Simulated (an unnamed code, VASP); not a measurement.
One calculation of Al3Ni2, two programs

```
CELL_PARAMETERS angstrom
-4.00314 0.00000 0.00000
-2.00157 -3.46682 0.00000
0.00000 0.00000 12.71893
ATOMIC_POSITIONS crystal
Al 0.00000 0.00000 0.47716
Al 0.00000 0.00000 0.09510
Al 0.33333 0.33333 0.72466
Al 0.33333 0.33333 0.34259
Al 0.66667 0.66667 0.61173
Al 0.66667 0.66667 0.22967
Ni 0.33333 0.33333 0.53278
Ni 0.33333 0.33333 0.15071
Ni 0.66667 0.66667 0.03948
Ni 0.66667 0.66667 0.42154
```

Alike in both runs: task single point; functional PBEsol; k mesh 13 × 13 × 5; occupations gaussian, width 0.15 eV; no spin polarisation.

|  | VASP | unnamed code |
| --- | --- | --- |
| version | VASP 6.6.1 | unnamed code |
| potentials or method | VASP PAW PBE potentials, release 64 (Al, Ni) | scalar-relativistic, plane waves, PAW |
| plane-wave cutoff (eV) | 600 | 420 |
| valence electrons in the cell | 58 | 90 |

|  | VASP | unnamed code | unnamed code less VASP |
| --- | --- | --- | --- |
| gap on the k mesh at the Fermi level (eV) | none | none | - |
| pressure (GPa) | -2.5 | -2.9 | -0.31 |
| traceless stress, the component that is largest in VASP (GPa) | -0.51 | -0.52 | -0.010 |
| rms of the force components (eV/Å) | 0.173 | 0.178 | +0.0053 |

VASP's potentials were made for PBE, not for PBEsol. Atom by atom the forces differ by 0.007 eV/Å (rms over components). A gap of «none» marks a metal or a gap that the smearing closes. VASP's potentials hold 58 valence electrons a cell and the unnamed code's 90, so a difference there can come from the potentials and not from the codes.

Cost of the runs:

|  | VASP | unnamed code |
| --- | --- | --- |
| wall time | not given | 65 s |
| run on | 1 core | 2 threads |
| processor | Intel Xeon 8259CL | Arm Neoverse V2 |
| launch command | `mpirun -np 1 vasp_std > vasp.out` | `dft run input.yaml --threads 2 --pin off --max-ram 5120MiB --backend cpu --events-out ev --progress --plain --runs-dir out` |

Each run was timed once on a host shared with other jobs, which can slow it. A run may also have computed things that aren't shown. The unnamed code was a development build. These times show the scale of the cost.
